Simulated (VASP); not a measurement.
Here is a VASP 6.6.1 calculation.

File POSCAR:

```
C
1.0
    0.0000000000      1.8056925000      1.8056925000
    1.7834000000      0.0222925000      1.7834000000
    1.7834000000      1.7834000000      0.0222925000
C
2
Direct
    0.5000000000      0.5000000000      0.5000000000
    0.7500000000      0.7500000000      0.7500000000
```

The input INCAR.step1:

```
PREC = Accurate
ENCUT = 1430
ISMEAR = 0
SIGMA = 0.05
LREAL = False
LASPH = True
NELM = 120
NBANDS = 11
GGA = PE
ALGO = Normal
EDIFF = 1E-5
LWAVE = True
LCHARG = False
GGA_COMPAT = False
```

File INCAR.step2:

```
PREC = Accurate
ENCUT = 1430
EDIFF = 1E-6
ISMEAR = 0
SIGMA = 0.05
LREAL = False
LASPH = True
NELM = 120
ALGO = Normal
ISIF = 2
LWAVE = False
LCHARG = False
METAGGA = R2SCAN
LMIXTAU = True
NBANDS = 11
ISTART = 1
GGA_COMPAT = False
```

The input KPOINTS:

```
regular mesh
0
Gamma
  12 12 12
```

Potentials or basis: VASP PAW PBE potentials, release 64 (C_h).

Command:

```sh
$ cat potpaw_PBE.64/C_h/POTCAR > POTCAR
$ cp INCAR.step1 INCAR
$ mpirun -np 1 vasp_std > vasp.out
$ cp INCAR.step2 INCAR
$ mpirun -np 1 vasp_std > vasp.out
```

(1) What does it give for the band gap on the k mesh?

(2) Estimate the pressure.

(3) What does it give for the largest force?

Results:

(1) 4.32 eV (least direct gap 5.49 eV).

(2) -2.7 GPa.

(3) 0.045 eV/Å.

Caveat: the cell differs from its parent crystal (strain +0.0250 x Voigt [0, 0, 0, 1, 0, 0]); the PAW data sets were made with another functional, which shifts forces and pressure a little.

Timing: the r2SCAN single point behind this (2 atoms in its input) took 4 min of wall time on one MPI rank of Intel Xeon Platinum 8259CL (Skylake/Cascade Lake). The host was shared with other jobs.
